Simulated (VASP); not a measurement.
# FeNi2 (P1) in VASP: single point with PBE

Aim: the single point of FeNi2 with PBE.

Everything below comes from runs of VASP 6.6.1. Logs are shortened: lines on timing, memory, paths and dates and some standing lists are left out, and cuts for length are marked.

## 1. The cell of the first run

The typed cell holds 3 atoms: a = 3.869 Å, b = 3.840 Å, c = 3.880 Å, α = 62.16°, β = 60.10°, γ = 59.67°.

## 2. Single point, PBE, collinear spin, ferromagnetic start

Input file INCAR:

```
PREC = Accurate ; ENCUT = 600
EDIFF = 1E-6 ; ISMEAR = -1
SIGMA = 0.15 ; LREAL = False
LASPH = True ; NELM = 200
ALGO = Normal ; ISIF = 2
LWAVE = False ; LCHARG = False
ISPIN = 2 ; MAGMOM = 4 2 2
LORBIT = 11 ; LMAXMIX = 4
GGA = PE ; NBANDS = 25
GGA_COMPAT = False
```

Input file KPOINTS:

```
Automatic mesh
0
Gamma
  3 3 3
```

Input file POSCAR:

```
FeNi2
1.0
   -2.7341070000      0.0016950000      2.7373190000
    0.0254650000      2.6648600000      2.7644790000
   -2.7912400000      2.6948320000     -0.0554380000
Fe Ni
1 2
Direct
    0.3112130000      1.0223850000      0.3929630000
    0.7004650000      1.2387090000      0.5463780000
    1.0885030000      1.7590750000      1.0761330000
```

Potentials or basis: VASP PAW PBE potentials, release 64 (Fe, Ni).

The run is started by

```console
$ cat potpaw_PBE.64/Fe/POTCAR potpaw_PBE.64/Ni/POTCAR > POTCAR
$ mpirun -np 1 vasp_std > vasp.out
```

OUTCAR:

```text
PREC = Accurate
   ENCUT = 600
   EDIFF = 1E-6
   ISMEAR = -1
   LREAL = False
   LASPH = True
   NELM = 200
   ISIF = 2
   ISPIN = 2
   LORBIT = 11
   GGA = PE

 ion  position               nearest neighbor table
   1  0.311  0.022  0.393-   2 1.92   3 2.21   3 2.37   2 2.44   3 2.45   2 2.51   3 2.52   2 2.74

   2  0.700  0.239  0.546-   1 1.92   1 2.44   1 2.51   3 2.54   3 2.57   3 2.57   1 2.74   3 2.83
                             3 3.01   3 3.04
   3  0.089  0.759  0.076-   1 2.21   1 2.37   1 2.45   1 2.52   2 2.54   2 2.57   2 2.57   2 2.83
                             2 3.01   2 3.04

  Warning from LATTYP: Got some problem with cell dimensions!
  Tried to take original basis but could not verify dimensions!
  LATTYP: Found a triclinic cell.
 ALAT       =     3.8802337066
 B/A-ratio  =     1.3808872377
 C/A-ratio  =     0.9970748563
 COS(alpha) =     0.0008808247
 COS(beta)  =     0.4985531113
 COS(gamma) =     0.6988076136

  Lattice vectors:

 A1 = (   2.7912400000,  -2.6948320000,   0.0554380000)
 A2 = (   0.0316680000,  -5.3579970000,   0.0282780000)
 A3 = (   2.7341070000,  -0.0016950000,  -2.7373190000)

Analysis of symmetry for initial positions (statically):
=====================================================================
 Subroutine PRICEL returns:
 Original cell was already a primitive cell.

 Routine SETGRP: Setting up the symmetry group for a
 triclinic supercell.

 Subroutine GETGRP returns: Found  1 space group operations
 (whereof  1 operations were pure point group operations)
 out of a pool of  2 trial point group operations.

The static configuration has the point symmetry C_1 .

Analysis of symmetry for dynamics (positions and initial velocities):
=====================================================================
 Subroutine PRICEL returns:
 Original cell was already a primitive cell.

 Routine SETGRP: Setting up the symmetry group for a
 triclinic supercell.

 Subroutine GETGRP returns: Found  1 space group operations
 (whereof  1 operations were pure point group operations)
 out of a pool of  2 trial point group operations.

The dynamic configuration has the point symmetry C_1 .

Analysis of structural, dynamic, and magnetic symmetry:
=====================================================================
 Subroutine PRICEL returns:
 Original cell was already a primitive cell.

 Routine SETGRP: Setting up the symmetry group for a
 triclinic supercell.

 Subroutine GETGRP returns: Found  1 space group operations
 (whereof  1 operations were pure point group operations)
 out of a pool of  2 trial point group operations.

The overall configuration has the point symmetry C_1 .

 Subroutine INISYM returns: Found  1 space group operations
 (whereof  1 operations are pure point group operations),
 and found     1 'primitive' translations

----------------------------------------------------------------------------------------

                                     Primitive cell

  volume of cell :      41.3082

  direct lattice vectors                    reciprocal lattice vectors
    -2.734107000  0.001695000  2.737319000    -0.183923492 -0.186764860  0.181728932
     0.025465000  2.664860000  2.764479000     0.178577523  0.188633137  0.178251173
    -2.791240000  2.694832000 -0.055438000    -0.176475694  0.184662965 -0.176382962

  length of vectors
     3.868883465  3.839853048  3.880233707     0.318958255  0.315033129  0.310411067

  position of ions in fractional coordinates (direct lattice)
     0.311213000  0.022385000  0.392963000
     0.700465000  0.238709000  0.546378000
     0.088503000  0.759075000  0.076133000

  ion indices of the primitive-cell ions
   primitive index   ion index
                 1           1
                 2           2
                 3           3

----------------------------------------------------------------------------------------

 KPOINTS: Automatic mesh

Automatic generation of k-mesh.
 Grid dimensions read from file:
 generate k-points for:    3    3    3

 Generating k-lattice:

  Cartesian coordinates                     Fractional coordinates (reciprocal lattice)
    -0.061307831 -0.062254953  0.060576311     0.333333333  0.000000000  0.000000000
     0.059525841  0.062877712  0.059417058     0.000000000  0.333333333 -0.000000000
    -0.058825231  0.061554322 -0.058794321    -0.000000000 -0.000000000  0.333333333

  Length of vectors
     0.106319418  0.105011043  0.103470356

  Shift w.r.t. Gamma in fractional coordinates (k-lattice)
     0.000000000  0.000000000  0.000000000

 Subroutine IBZKPT returns following result:
 ===========================================

 Found     14 irreducible k-points:

 Following reciprocal coordinates:
            Coordinates               Weight
  0.000000  0.000000  0.000000      1.000000
  0.333333  0.000000  0.000000      2.000000
  0.000000  0.333333  0.000000      2.000000
  0.333333  0.333333  0.000000      2.000000
 -0.333333  0.333333  0.000000      2.000000
  0.000000  0.000000  0.333333      2.000000
  0.333333 -0.000000  0.333333      2.000000
 -0.333333 -0.000000  0.333333      2.000000
  0.000000  0.333333  0.333333      2.000000
  0.333333  0.333333  0.333333      2.000000
 -0.333333  0.333333  0.333333      2.000000
  0.000000 -0.333333  0.333333      2.000000
  0.333333 -0.333333  0.333333      2.000000
 -0.333333 -0.333333  0.333333      2.000000
   k-points           NKPTS =     14   k-points in BZ     NKDIM =     14   number of bands    NBANDS=     25
   number of dos      NEDOS =    301   number of ions     NIONS =      3
   total plane-waves  NPLWV =  32768
   dimension x,y,z NGX =    32 NGY =   32 NGZ =   32
   dimension x,y,z NGXF=    64 NGYF=   64 NGZF=   64
   ions per type =               1   2
   NGX,Y,Z   is equivalent  to a cutoff of  13.75, 13.85, 13.71 a.u.
   NGXF,Y,Z  is equivalent  to a cutoff of  27.50, 27.71, 27.42 a.u.
 SYSTEM =  unknown system
   PREC   = accura    normal or accurate (medium, high low for compatibility)
   ISTART =      0    job   : 0-new  1-cont  2-samecut
   ICHARG =      2    charge: 1-file 2-atom 10-const
   ISPIN  =      2    spin polarized calculation?
   LNONCOLLINEAR =      F non collinear calculations
   LSORBIT =      F    spin-orbit coupling
   LASPH  =      T    aspherical Exc in radial PAW
   ENCUT  =  600.0 eV  44.10 Ry    6.64 a.u.   7.73  7.67  7.75*2*pi/ulx,y,z
   NELM   =    200;   NELMIN=  2; NELMDL= -5     # of ELM steps
   EDIFF  = 0.1E-05   stopping-criterion for ELM
   LREAL  =      F    real-space projection
   EDIFFG = 0.1E-04   stopping-criterion for IOM
   NSW    =      0    number of steps for IOM
   IBRION =     -1    ionic relax: 0-MD 1-quasi-New 2-CG
   NFREE  =      0    steps in history (QN), initial steepest desc. (CG)
   ISIF   =      2    stress and relaxation
   ISYM   =      2    0-nonsym 1-usesym 2-fastsym
   POTIM  = 0.5000    time-step for ionic-motion
   TEBEG  =    0.0;   TEEND  =   0.0 temperature during run
   PSTRESS=    0.0 pullay stress
   NELECT =      28.0000    total number of electrons
   NUPDOWN=      -1.0000    fix difference up-down
   EMIN   =  10.00;   EMAX   =-10.00  energy-range for DOS
   EFERMI =   0.00;   METHOD = LEGACY
   ISMEAR =    -1;   SIGMA  =   0.15  broadening in eV -4-tet -1-fermi 0-gaus
   EFERMI_NEDOS =   21; number of points for ismear=-14 and -15
   IALGO  =     38    algorithm
   IMIX   =      4    mixing-type and parameters
     AMIX     =   0.40;   BMIX     =  1.00
     AMIX_MAG =   1.60;   BMIX_MAG =  1.00
  volume/ion in A,a.u.               =      13.77        92.92
  Fermi-wavevector in a.u.,A,eV,Ry     =   1.438077  2.717572 28.137750  2.068066
  Thomas-Fermi vector in A             =   2.557084
   LORBIT       =     11    0 simple, 1 ext, 2 COOP (PROOUT), +10 PAW based schemes
   GGA     = PE    functional components
   LHFCALC =     F    Hartree Fock is set to
   AEXX    =    0.0000 exact exchange contribution
   IVDW    =     0    specifies the selected vdW correction
   LEPSILON=     F    determine dielectric tensor
   LRPA    =     F    only Hartree local field effects (RPA)
 spin polarized calculation
  energy-cutoff  :      600.00
  volume of cell :       41.31
 maximum number of plane-waves:      1401
   NGX = 15   NGY = 15   NGZ = 15

 number of electron      28.0000003 magnetization       3.9762128

 Free energy of the ion-electron system (eV)
  ---------------------------------------------------
  ext. energy  EPLUGINS =         0.00000000
  ---------------------------------------------------
  free energy    TOTEN  =       -16.99010440 eV

  energy without entropy =      -16.84123651  energy(sigma->0) =      -16.91567046

 E-fermi :   5.8826     XC(G=0): -11.7530

 val. band max:        5.8561540599   @ k =   0.0000   0.3333   0.3333
 cond. band min:       5.9174615044   @ k =   0.0000   0.0000   0.0000
 fundamental gap:      0.0613074445
 Fermi energy:         5.8825946658

 spin component 1

 k-point     1 :       0.0000    0.0000    0.0000
  band No.  band energies     occupation
      1      -1.7768      1.00000
      2       1.3135      1.00000
      3       1.6152      1.00000
      4       1.9846      1.00000
      5       2.5641      1.00000
      6       2.6004      1.00000
[... 17 lines left out ...]
     24      17.8985      0.00000
     25      18.1765      0.00000

 k-point     2 :       0.3333    0.0000    0.0000
  band No.  band energies     occupation
      1      -0.0465      1.00000
      2       1.3722      1.00000
      3       1.6079      1.00000
      4       1.6261      1.00000
      5       2.3876      1.00000
      6       2.4487      1.00000
[... 17 lines left out ...]
     24      20.0534      0.00000
     25      20.1933      0.00000
[... 306 lines left out ...]
     24      20.4930      0.00000
     25      21.2359      0.00000

 k-point    14 :      -0.3333   -0.3333    0.3333
  band No.  band energies     occupation
      1       1.0268      1.00000
      2       1.4653      1.00000
      3       1.6613      1.00000
      4       2.0113      1.00000
      5       2.2568      1.00000
      6       2.5406      1.00000
[... 17 lines left out ...]
     24      20.6558      0.00000
     25      21.1936      0.00000
 Fermi energy:         5.8825946658

 spin component 2

 k-point     1 :       0.0000    0.0000    0.0000
  band No.  band energies     occupation
      1      -1.6986      1.00000
      2       2.5047      1.00000
      3       2.7174      1.00000
      4       3.2159      1.00000
      5       3.3255      1.00000
      6       3.5159      1.00000
[... 17 lines left out ...]
     24      17.9188      0.00000
     25      18.3315      0.00000

 k-point     2 :       0.3333    0.0000    0.0000
  band No.  band energies     occupation
      1       0.0566      1.00000
      2       2.5382      1.00000
      3       2.8065      1.00000
      4       2.8371      1.00000
      5       3.6144      1.00000
      6       3.6605      1.00000
[... 17 lines left out ...]
     24      20.3555      0.00000
     25      20.4748      0.00000
[... 306 lines left out ...]
     24      20.7899      0.00000
     25      21.5169      0.00000

 k-point    14 :      -0.3333   -0.3333    0.3333
  band No.  band energies     occupation
      1       1.7221      1.00000
      2       2.4297      1.00000
      3       2.7629      1.00000
      4       3.0120      1.00000
      5       3.2135      1.00000
      6       3.4570      1.00000
[... 17 lines left out ...]
     24      20.9325      0.00000
     25      21.4832      0.00000

------------------------ aborting loop because EDIFF is reached ----------------------------------------

  FORCE on cell =-STRESS in cart. coord.  units (eV):
  Direction    XX          YY          ZZ          XY          YZ          ZX
  --------------------------------------------------------------------------------------
  -------------------------------------------------------------------------------------
  Total        2.5110261      0.5567009      1.7487644      2.9899168     -3.0145214     -2.7875596
  in kB       97.3926019     21.5921874     67.8275359    115.9668437   -116.9211578   -108.1182245
  external PRESSURE =      62.2707751 kB  Pullay stress =       0.0000000 kB

 VOLUME and BASIS-vectors are now :
 -----------------------------------------------------------------------------
  energy-cutoff  :      600.00
  volume of cell :       41.31
      direct lattice vectors                 reciprocal lattice vectors
    -2.734107000  0.001695000  2.737319000    -0.183923492 -0.186764860  0.181728932
     0.025465000  2.664860000  2.764479000     0.178577523  0.188633137  0.178251173
    -2.791240000  2.694832000 -0.055438000    -0.176475694  0.184662965 -0.176382962

 POSITION                                       TOTAL-FORCE (eV/Angst)
 -----------------------------------------------------------------------------------
     -1.94717      1.11915      0.89199        -2.327364     -3.750723      3.274407
     -3.43414      2.10971      2.54701         3.257779      3.199605     -3.282812
     -0.43515      2.22814      2.33649        -0.930414      0.551118      0.008404
 -----------------------------------------------------------------------------------
    total drift:                                0.000116      0.000014      0.000085

  FREE ENERGIE OF THE ION-ELECTRON SYSTEM (eV)
  ---------------------------------------------------
  free  energy   TOTEN  =       -16.9901044010 eV

  energy  without entropy=      -16.8412365143  energy(sigma->0) =      -16.91567046

 total charge

# of ion       s       p       d       tot
------------------------------------------
    1        0.540   0.508   6.277   7.325
    2        0.535   0.422   8.371   9.327
    3        0.506   0.392   8.329   9.227
--------------------------------------------------
tot          1.581   1.321  22.977  25.879

 magnetization (x)

# of ion       s       p       d       tot
------------------------------------------
    1        0.001  -0.012   2.651   2.640
    2       -0.016  -0.020   0.745   0.710
    3       -0.021  -0.031   0.690   0.638
--------------------------------------------------
tot         -0.036  -0.062   4.086   3.988
```

Run time: 40 s. Hardware: 1 thread of Intel Xeon 8481C, shared host; peak memory 0.21 GiB.

What came out:

| Property | Result |
| --- | --- |
| Free energy | -16.9901 eV |
| Pressure | 6.2 GPa |
| Largest force | 5.624 eV/Å |
| Band gap on the k mesh | zero (filled and empty bands overlap) |
| Net moment | 3.98 μB per cell |
| Site moments | Fe +2.64; Ni +0.71, +0.64 μB |
| Valence electrons inside the program's atomic spheres | Fe 7.33; Ni 9.33, 9.23 |

Forces in eV/Å, atoms in the order of the input:
```
Fe  -2.327 -3.751  3.274
Ni   3.258  3.200 -3.283
Ni  -0.930  0.551  0.008
```

Caveat: the k points lie up to 0.67 Å⁻¹ apart; forces of over 1 eV/Å act on the atoms, so gaps and moduli don't describe the material at rest.

The gap in the log of VASP goes by the Fermi energy; the results here count the filled bands.